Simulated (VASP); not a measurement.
# Ge (Fd-3m) in VASP: relaxation of cell and atoms with PBEsol

Aim: the relaxation of cell and atoms of Ge with PBEsol.

Program: VASP 6.6.1. These are calculated values, not measurements. Logs are shortened: lines on timing, memory, paths and dates and some standing lists are left out, and cuts for length are marked.

## 1. The cell of the first run

Symmetry: Fd-3m, No. 227, cubic system. The conventional cell has a = 4.171 Å, b = 4.171 Å, c = 4.171 Å, α = 90.00°, β = 90.00°, γ = 90.00°. Ge (site symmetry -43m) has 4 Ge at 1.81 Å within 2.4 Å.

## 2. Relaxation of cell and atoms, PBEsol, target pressure 470 GPa, at which the enthalpy is minimised

INCAR reads:

```
SYSTEM = Ge
PREC = Accurate ; ENCUT = 600
EDIFF = 1E-6 ; ISMEAR = -1
SIGMA = 0.1 ; LREAL = .FALSE.
LASPH = .TRUE. ; NELM = 80
ALGO = Normal ; ISIF = 3
LWAVE = .FALSE. ; LCHARG = .FALSE.
GGA = PS ; IBRION = 2
NSW = 32 ; EDIFFG = -0.005
PSTRESS = 4700.0
```

KPOINTS reads:

```
Automatic mesh
0
G
  15 15 15
  0 0 0
```

POSCAR reads:

```
Ge
1.0
    0.0000000000      2.0857064699      2.0857064699
    2.0857064699      0.0000000000      2.0857064699
    2.0857064699      2.0857064699      0.0000000000
Ge
2
Direct
   -0.1250000000     -0.1250000000     -0.1250000000
    0.1250000000      0.1250000000      0.1250000000
```

Potentials or basis: VASP PAW PBE potentials, release 64 (Ge_d).

Launch:

```bash
$ cat potpaw_PBE.64/Ge_d/POTCAR > POTCAR
$ mpirun -np 1 vasp_std > vasp.out
```

OUTCAR:

```text
SYSTEM = Ge
   PREC = Accurate
   ENCUT = 600
   EDIFF = 1E-6
   ISMEAR = -1
   LREAL = .FALSE.
   LASPH = .TRUE.
   NELM = 80
   ISIF = 3
   GGA = PS
   IBRION = 2
   NSW = 32
   EDIFFG = -0.005
   PSTRESS = 4700.0

 ion  position               nearest neighbor table
   1  0.875  0.875  0.875-   2 1.81   2 1.81   2 1.81   2 1.81
   2  0.125  0.125  0.125-   1 1.81   1 1.81   1 1.81   1 1.81

  LATTYP: Found a face centered cubic cell.
 ALAT       =     4.1714129398

  Lattice vectors:

 A1 = (   0.0000000000,   2.0857064699,   2.0857064699)
 A2 = (   2.0857064699,   0.0000000000,   2.0857064699)
 A3 = (   2.0857064699,   2.0857064699,   0.0000000000)

Analysis of symmetry for initial positions (statically):
=====================================================================
 Subroutine PRICEL returns:
 Original cell was already a primitive cell.

 Routine SETGRP: Setting up the symmetry group for a
 face centered cubic supercell.

 Subroutine GETGRP returns: Found 48 space group operations
 (whereof 12 operations were pure point group operations)
 out of a pool of 48 trial point group operations.

The static configuration has the point symmetry D_3d.
 The point group associated with its full space group is O_h .

Analysis of symmetry for dynamics (positions and initial velocities):
=====================================================================
 Subroutine PRICEL returns:
 Original cell was already a primitive cell.

 Routine SETGRP: Setting up the symmetry group for a
 face centered cubic supercell.

 Subroutine GETGRP returns: Found 48 space group operations
 (whereof 12 operations were pure point group operations)
 out of a pool of 48 trial point group operations.

The dynamic configuration has the point symmetry D_3d.
 The point group associated with its full space group is O_h .

 Subroutine INISYM returns: Found 48 space group operations
 (whereof 12 operations are pure point group operations),
 and found     1 'primitive' translations

----------------------------------------------------------------------------------------

                                     Primitive cell

  volume of cell :      18.1464

  direct lattice vectors                    reciprocal lattice vectors
     0.000000000  2.085706470  2.085706470    -0.239726926  0.239726926  0.239726926
     2.085706470  0.000000000  2.085706470     0.239726926 -0.239726926  0.239726926
     2.085706470  2.085706470  0.000000000     0.239726926  0.239726926 -0.239726926

  length of vectors
[... 84 lines left out ...]
   EDIFFG = -.5E-02   stopping-criterion for IOM
   NSW    =     32    number of steps for IOM
   IBRION =      2    ionic relax: 0-MD 1-quasi-New 2-CG
   NFREE  =      1    steps in history (QN), initial steepest desc. (CG)
   ISIF   =      3    stress and relaxation
   ISYM   =      2    0-nonsym 1-usesym 2-fastsym
   POTIM  = 0.5000    time-step for ionic-motion
   TEBEG  =    0.0;   TEEND  =   0.0 temperature during run
   PSTRESS= 4700.0 pullay stress
   NELECT =      28.0000    total number of electrons
   NUPDOWN=      -1.0000    fix difference up-down
   EMIN   =  10.00;   EMAX   =-10.00  energy-range for DOS
   EFERMI =   0.00;   METHOD = LEGACY
   ISMEAR =    -1;   SIGMA  =   0.10  broadening in eV -4-tet -1-fermi 0-gaus
   EFERMI_NEDOS =   21; number of points for ismear=-14 and -15
   IALGO  =     38    algorithm
   IMIX   =      4    mixing-type and parameters
     AMIX     =   0.40;   BMIX     =  1.00
     AMIX_MAG =   1.60;   BMIX_MAG =  1.00
  volume/ion in A,a.u.               =       9.07        61.23
  Fermi-wavevector in a.u.,A,eV,Ry     =   1.891753  3.574894 48.691545  3.578728
  Thomas-Fermi vector in A             =   2.932824
   LORBIT       =      0    0 simple, 1 ext, 2 COOP (PROOUT), +10 PAW based schemes
   GGA     = PS    functional components
   LHFCALC =     F    Hartree Fock is set to
   AEXX    =    0.0000 exact exchange contribution
   IVDW    =     0    specifies the selected vdW correction
   LEPSILON=     F    determine dielectric tensor
   LRPA    =     F    only Hartree local field effects (RPA)
 conjugate gradient relaxation of ions
 non-spin polarized calculation
  energy-cutoff  :      600.00
  volume of cell :       18.15
 maximum number of plane-waves:       620
   NGX = 11   NGY = 11   NGZ = 11

--------------------------------------- Ionic step        1  -------------------------------------------

 number of electron      27.9999978 magnetization

 Free energy of the ion-electron system (eV)
  ---------------------------------------------------
  ext. energy  EPLUGINS =         0.00000000
  ---------------------------------------------------
  free energy    TOTEN  =         8.83690426 eV

  energy without entropy =        8.84725661  energy(sigma->0) =        8.84208044

------------------------ aborting loop because EDIFF is reached ----------------------------------------

  FORCE on cell =-STRESS in cart. coord.  units (eV):
  Direction    XX          YY          ZZ          XY          YZ          ZX
  --------------------------------------------------------------------------------------
  -------------------------------------------------------------------------------------
  Total       57.3934141     57.3934141     57.3934141     -0.0000000      0.0000000     -0.0000000
  in kB     5067.3754319   5067.3754319   5067.3754319     -0.0000000      0.0000000     -0.0000000
  external PRESSURE =     367.3754319 kB  Pullay stress =    4700.0000000 kB
[... 215 lines left out ...]
--------------------------------------- Ionic step        7  -------------------------------------------

 number of electron      27.9999985 magnetization

 Free energy of the ion-electron system (eV)
  ---------------------------------------------------
  ext. energy  EPLUGINS =         0.00000000
  ---------------------------------------------------
  free energy    TOTEN  =         7.54725719 eV

  energy without entropy =        7.55712271  energy(sigma->0) =        7.55218995

 E-fermi :  18.0109     XC(G=0): -15.2296

 val. band max:       17.9784680142   @ k =  -0.2000   0.0667   0.0000
 cond. band min:      18.0143235168   @ k =  -0.4667   0.3333   0.0000
 fundamental gap:      0.0358555026
 Fermi energy:        18.0109332238

 k-point     1 :       0.0000    0.0000    0.0000
  band No.  band energies     occupation
      1     -10.7599      2.00000
      2     -10.7599      2.00000
      3     -10.7599      2.00000
      4     -10.6540      2.00000
      5     -10.6540      2.00000
      6      -9.1067      2.00000
[... 481 lines left out ...]
      5     -10.2868      2.00000
      6      -9.4749      2.00000
[... 10 lines left out ...]
     17      26.0852      0.00000
     18      26.3600      0.00000

 [... further k-points ...]
[... 5 lines left out ...]
  --------------------------------------------------------------------------------------
  -------------------------------------------------------------------------------------
  Total       54.4647222     54.4647222     54.4647222     -0.0000000      0.0000000      0.0000000
  in kB     4699.1934692   4699.1934692   4699.1934692     -0.0000000      0.0000000      0.0000000
  external PRESSURE =      -0.8065308 kB  Pullay stress =    4700.0000000 kB
[... 21 lines left out ...]
  energy  without entropy=        7.5571227076  energy(sigma->0) =        7.55218995

  enthalpy is  TOTEN    =        62.0213272980 eV   P V=       54.4740701037

 reached required accuracy - stopping structural energy minimisation
```

OSZICAR:

```text
N       E                     dE             d eps       ncg     rms          rms(c)
DAV:   1     0.162576335805E+03    0.16258E+03   -0.14940E+04  4976   0.557E+03
DAV:   2     0.210567305641E+02   -0.14152E+03   -0.13849E+03  4340   0.551E+02
DAV:   3     0.765905738347E+01   -0.13398E+02   -0.13284E+02  4560   0.138E+02
[... 54 lines left out ...]
DAV:   1     0.754702836410E+01   -0.46189E-01   -0.24404E-03  5636   0.162E+00    0.926E-02
DAV:   2     0.754719567465E+01    0.16731E-03   -0.19610E-04  6118   0.479E-01    0.447E-02
DAV:   3     0.754725195863E+01    0.56284E-04   -0.67961E-05  6130   0.249E-01    0.117E-02
DAV:   4     0.754725712509E+01    0.51665E-05   -0.99792E-06  5558   0.845E-02    0.311E-03
DAV:   5     0.754725719429E+01    0.69200E-07   -0.53689E-07  2342   0.237E-02
   7 F= 0.62021327E+02 E0= 0.62026260E+02  d E =-.361951E-06
```

Run time: 3 min. Hardware: 1 thread of Intel Xeon Platinum 8375C at 2.90GHz (Ice Lake), shared host; peak memory 0.17 GiB.

Results:

```yaml
Free_energy: 7.5473 eV
Relaxed_volume: 9.28 Å³/atom
Relaxed_cell: a = 2.972 Å, b = 2.972 Å, c = 2.972 Å, α = 60.00°, β = 60.00°, γ = 60.00°
Space_group_after_relaxing_to_0.1_Å: Fd-3m (No. 227)
Energy_change_on_relaxing_the_run_minimises_the_enthalpy: -644.8 meV/atom
Ionic_steps: 7
Pressure_after_relaxing: 469.9 GPa
Band_gap_on_the_k_mesh: zero (bands 14 and 15 overlap by 2.30 eV)
```

Step by step:
```csv
step,energy change (eV),largest force (eV/Å),pressure (GPa),volume (Å³)
1,0.0000,0.0000,506.74,18.15
2,-11.8399,0.0000,182.43,24.18
3,-1.4926,0.0000,463.52,18.64
4,-1.2704,0.0000,470.45,18.56
5,-1.2951,0.0000,469.86,18.57
6,-1.2437,0.0000,471.54,18.55
7,-1.2896,0.0000,469.92,18.57
```

Final structure:
```cif
data_structure
_symmetry_space_group_name_H-M 'P 1'
_symmetry_Int_Tables_number 1
_cell_length_a 2.9724
_cell_length_b 2.9724
_cell_length_c 2.9724
_cell_angle_alpha 60.000
_cell_angle_beta 60.000
_cell_angle_gamma 60.000
_cell_volume 18.57
loop_
_atom_site_label
_atom_site_type_symbol
_atom_site_fract_x
_atom_site_fract_y
_atom_site_fract_z
_atom_site_occupancy
Ge1 Ge 0.87500 0.87500 0.87500 1
Ge2 Ge 0.12500 0.12500 0.12500 1
```

Caveat: the cell is relaxed towards a set pressure, so the run minimises the enthalpy, not the energy; the PAW data sets were made with another functional, which shifts forces and pressure a little.

The gap in the log of VASP goes by the Fermi energy; the results here count the filled bands.